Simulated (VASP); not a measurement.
# SiC (F-43m) in VASP: single point with PBE

Aim: the single point of SiC with PBE.

Program: VASP 6.6.1. These are calculated values, not measurements. Logs are shortened: lines on timing, memory, paths and dates and some standing lists are left out, and cuts for length are marked.

## 1. The cell of the first run

Symmetry: F-43m, No. 216, cubic system. Conventional cell: a = 4.380 Å, b = 4.380 Å, c = 4.380 Å, α = 90.00°, β = 90.00°, γ = 90.00°. Within 2.5 Å of Si (site symmetry -43m) lie 4 C at 1.90 Å. Within 2.5 Å of C (site symmetry -43m) lie 4 Si at 1.90 Å.

## 2. Single point, PBE

INCAR reads:

```
SYSTEM = SiC
PREC     = Accurate       ! precision mode
ENCUT    = 600            ! plane-wave cutoff, eV
EDIFF    = 1E-6           ! SCF threshold, eV
ISMEAR   = 0              ! smearing method
SIGMA    = 0.01           ! smearing width, eV
LREAL    = .False.        ! projectors in reciprocal space
LASPH    = .True.         ! aspherical terms in the spheres
NELM     = 120            ! most SCF steps
ALGO     = Normal         ! electronic algorithm
ISIF     = 2              ! what is computed and relaxed
LWAVE    = .False.        ! write WAVECAR
LCHARG   = .False.        ! write CHGCAR
GGA      = PE             ! functional
NBANDS   = 11             ! bands
GGA_COMPAT= .False.
```

KPOINTS reads:

```
regular mesh
0
Gamma
  12 12 12
  0 0 0
```

POSCAR reads:

```
SiC
1.0
    0.0000000000      2.1898440968      2.1898440968
    2.1898440968      0.0000000000      2.1898440968
    2.1898440968      2.1898440968      0.0000000000
Si C
1 1
Direct
    0.0000000000      0.0000000000      0.0000000000
    0.2500000000      0.2500000000      0.2500000000
```

Potentials or basis: VASP PAW PBE potentials, release 64 (Si, C).

Launch:

```sh
$ cat potpaw_PBE.64/Si/POTCAR potpaw_PBE.64/C/POTCAR > POTCAR
$ mpirun -np 1 vasp_std > vasp.out
```

OUTCAR:

```text
SYSTEM = SiC
   PREC = Accurate
   ENCUT = 600
   EDIFF = 1E-6
   ISMEAR = 0
   LREAL = .False.
   LASPH = .True.
   NELM = 120
   ISIF = 2
   GGA = PE

 ion  position               nearest neighbor table
   1  0.000  0.000  0.000-   2 1.90   2 1.90   2 1.90   2 1.90
   2  0.250  0.250  0.250-   1 1.90   1 1.90   1 1.90   1 1.90

  LATTYP: Found a face centered cubic cell.
 ALAT       =     4.3796881936

  Lattice vectors:

 A1 = (   0.0000000000,   2.1898440968,   2.1898440968)
 A2 = (   2.1898440968,   0.0000000000,   2.1898440968)
 A3 = (   2.1898440968,   2.1898440968,   0.0000000000)

Analysis of symmetry for initial positions (statically):
=====================================================================
 Subroutine PRICEL returns:
 Original cell was already a primitive cell.

 Routine SETGRP: Setting up the symmetry group for a
 face centered cubic supercell.

 Subroutine GETGRP returns: Found 24 space group operations
 (whereof 24 operations were pure point group operations)
 out of a pool of 48 trial point group operations.

The static configuration has the point symmetry T_d .

Analysis of symmetry for dynamics (positions and initial velocities):
=====================================================================
 Subroutine PRICEL returns:
 Original cell was already a primitive cell.

 Routine SETGRP: Setting up the symmetry group for a
 face centered cubic supercell.

 Subroutine GETGRP returns: Found 24 space group operations
 (whereof 24 operations were pure point group operations)
 out of a pool of 48 trial point group operations.

The dynamic configuration has the point symmetry T_d .

 Subroutine INISYM returns: Found 24 space group operations
 (whereof 24 operations are pure point group operations),
 and found     1 'primitive' translations

----------------------------------------------------------------------------------------

                                     Primitive cell

  volume of cell :      21.0024

  direct lattice vectors                    reciprocal lattice vectors
     0.000000000  2.189844097  2.189844097    -0.228326757  0.228326757  0.228326757
     2.189844097  0.000000000  2.189844097     0.228326757 -0.228326757  0.228326757
     2.189844097  2.189844097  0.000000000     0.228326757  0.228326757 -0.228326757

  length of vectors
     3.096907221  3.096907221  3.096907221     0.395473543  0.395473543  0.395473543

  position of ions in fractional coordinates (direct lattice)
     0.000000000  0.000000000  0.000000000
     0.250000000  0.250000000  0.250000000

  ion indices of the primitive-cell ions
[... 85 lines left out ...]
   PSTRESS=    0.0 pullay stress
   NELECT =       8.0000    total number of electrons
   NUPDOWN=      -1.0000    fix difference up-down
   EMIN   =  10.00;   EMAX   =-10.00  energy-range for DOS
   EFERMI =   0.00;   METHOD = LEGACY
   ISMEAR =     0;   SIGMA  =   0.01  broadening in eV -4-tet -1-fermi 0-gaus
   EFERMI_NEDOS =   21; number of points for ismear=-14 and -15
   IALGO  =     38    algorithm
   IMIX   =      4    mixing-type and parameters
     AMIX     =   0.40;   BMIX     =  1.00
     AMIX_MAG =   1.60;   BMIX_MAG =  1.00
  volume/ion in A,a.u.               =      10.50        70.87
  Fermi-wavevector in a.u.,A,eV,Ry     =   1.186720  2.242576 19.161147  1.408305
  Thomas-Fermi vector in A             =   2.322887
   LORBIT       =      0    0 simple, 1 ext, 2 COOP (PROOUT), +10 PAW based schemes
   GGA     = PE    functional components
   LHFCALC =     F    Hartree Fock is set to
   AEXX    =    0.0000 exact exchange contribution
   IVDW    =     0    specifies the selected vdW correction
   LEPSILON=     F    determine dielectric tensor
   LRPA    =     F    only Hartree local field effects (RPA)
 non-spin polarized calculation
 Gauss-broadening in eV      SIGMA  =   0.01
  energy-cutoff  :      600.00
  volume of cell :       21.00
 maximum number of plane-waves:       725
 NGX is ok and might be reduce to    28

 number of electron       8.0000000 magnetization

 Free energy of the ion-electron system (eV)
  ---------------------------------------------------
  ext. energy  EPLUGINS =         0.00000000
  ---------------------------------------------------
  free energy    TOTEN  =       -15.06231793 eV

  energy without entropy =      -15.06231793  energy(sigma->0) =      -15.06231793

 E-fermi :   8.0584     XC(G=0): -11.2913

 val. band max:        7.9398374423   @ k =   0.0000   0.0000   0.0000
 cond. band min:       9.3109660240   @ k =   0.5000   0.5000   0.0000
 fundamental gap:      1.3711285817
 Fermi energy:         8.0584492843

 k-point     1 :       0.0000    0.0000    0.0000
  band No.  band energies     occupation
      1      -7.3468      2.00000
      2       7.9398      2.00000
      3       7.9398      2.00000
      4       7.9398      2.00000
      5      13.9989      0.00000
      6      15.1453      0.00000
      7      15.1453      0.00000
      8      15.1453      0.00000
      9      22.3606      0.00000
     10      22.3606      0.00000
     11      24.1909      0.00000
[... 309 lines left out ...]
 k-point    24 :      -0.4167    0.1667    0.0000
  band No.  band energies     occupation
      1      -3.5158      2.00000
      2       0.0033      2.00000
      3       4.8733      2.00000
      4       6.4382      2.00000
      5      13.0368      0.00000
      6      15.5565      0.00000
      7      16.4054      0.00000
      8      18.9774      0.00000
      9      22.4878      0.00000
     10      23.2137      0.00000
     11      25.9373      0.00000

 [... further k-points ...]

------------------------ aborting loop because EDIFF is reached ----------------------------------------

  FORCE on cell =-STRESS in cart. coord.  units (eV):
  Direction    XX          YY          ZZ          XY          YZ          ZX
  --------------------------------------------------------------------------------------
  -------------------------------------------------------------------------------------
  Total       -0.0233169     -0.0233169     -0.0233169      0.0000000      0.0000000     -0.0000000
  in kB       -1.7787341     -1.7787341     -1.7787341      0.0000000      0.0000000     -0.0000000
  external PRESSURE =      -1.7787341 kB  Pullay stress =       0.0000000 kB

 VOLUME and BASIS-vectors are now :
 -----------------------------------------------------------------------------
  energy-cutoff  :      600.00
  volume of cell :       21.00
      direct lattice vectors                 reciprocal lattice vectors
     0.000000000  2.189844097  2.189844097    -0.228326757  0.228326757  0.228326757
     2.189844097  0.000000000  2.189844097     0.228326757 -0.228326757  0.228326757
     2.189844097  2.189844097  0.000000000     0.228326757  0.228326757 -0.228326757

 POSITION                                       TOTAL-FORCE (eV/Angst)
 -----------------------------------------------------------------------------------
      0.00000      0.00000      0.00000         0.000000      0.000000     -0.000000
      1.09492      1.09492      1.09492        -0.000000     -0.000000      0.000000
 -----------------------------------------------------------------------------------
    total drift:                               -0.000000     -0.000000     -0.000000

  FREE ENERGIE OF THE ION-ELECTRON SYSTEM (eV)
  ---------------------------------------------------
  free  energy   TOTEN  =       -15.0623179295 eV

  energy  without entropy=      -15.0623179295  energy(sigma->0) =      -15.06231793
```

OSZICAR:

```text
N       E                     dE             d eps       ncg     rms          rms(c)
DAV:   1     0.586338689374E+01    0.58634E+01   -0.43640E+03  1632   0.696E+02
DAV:   2    -0.161386031941E+02   -0.22002E+02   -0.20791E+02  1951   0.115E+02
DAV:   3    -0.168724284789E+02   -0.73383E+00   -0.73212E+00  1954   0.174E+01
DAV:   4    -0.168753526155E+02   -0.29241E-02   -0.29239E-02  1832   0.139E+00
DAV:   5    -0.168753659232E+02   -0.13308E-04   -0.13308E-04  1950   0.888E-02    0.865E+00
DAV:   6    -0.151147361943E+02    0.17606E+01   -0.64629E+00  1758   0.113E+01    0.381E+00
DAV:   7    -0.150697534015E+02    0.44983E-01   -0.36646E-01  1890   0.348E+00    0.175E+00
DAV:   8    -0.150620955859E+02    0.76578E-02   -0.20027E-02  1779   0.947E-01    0.171E-01
DAV:   9    -0.150622023049E+02   -0.10672E-03   -0.16628E-03  2006   0.231E-01    0.112E-01
DAV:  10    -0.150623152203E+02   -0.11292E-03   -0.24548E-04  1773   0.949E-02    0.260E-02
DAV:  11    -0.150623174985E+02   -0.22782E-05   -0.44136E-05  1902   0.342E-02    0.690E-03
DAV:  12    -0.150623179295E+02   -0.43091E-06   -0.20243E-06  1561   0.861E-03
   1 F= -.15062318E+02 E0= -.15062318E+02  d E =-.777925E-66
```

Wall time 18 s (1 thread of Intel Xeon 8481C, shared host); peak memory 0.16 GiB.

Results:

```yaml
Free_energy: -15.0623 eV
Pressure: -0.2 GPa
Band_gap_on_the_k_mesh: 1.37 eV (least direct gap 4.53 eV)
```

A k mesh can miss the band edges.
